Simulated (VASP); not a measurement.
The system is BeTe.

```
Be Te
1.0
     0.00000    2.81505    2.83949
     2.81505    0.00000    2.83949
     2.81505    2.81505    0.00000
Be Te
1 1
Direct
  0.00000 0.00000 0.00000
  0.25000 0.25000 0.25000
```

This cell differs from its parent crystal: epitaxial xy strain -0.5%.

Base run:

* Program: VASP 6.6.1
* Functional: HSE06
* Potentials or basis: VASP PAW PBE potentials, release 64 (Be, Te)
* Cutoff: 520 eV
* k mesh: 6 × 6 × 6
* Occupations: gaussian, width 0.01 eV
* Spin: no spin polarisation

Its results: band gap on the k mesh 2.62 eV (least direct gap 4.46 eV); pressure -0.6 GPa.

**Question.** The run is repeated on the same cell with these changes: functional from HSE06 to r2SCAN; k mesh from 6 × 6 × 6 to 8 × 8 × 8. What comes out?

**Answer.** Band gap on the k mesh 2.32 eV (least direct gap 4.00 eV); pressure 0.5 GPa.

Several settings changed at once.

Caveats: the PAW data sets were made with another functional, which shifts forces and pressure a little; spin-orbit coupling is left out, which moves the levels of the heavy elements.

A k mesh can miss the band edges.

Wall time of the runs with 2 atoms in the input: r2SCAN single point, 2.6 min; HSE06 single point, 52 min. They ran on one MPI rank of Intel Xeon Platinum 8259CL (Skylake/Cascade Lake). Launch command: `mpirun -np 1 vasp_std > vasp.out`. The times give a sense of scale, and aren't a controlled comparison. The hosts were shared with other jobs.
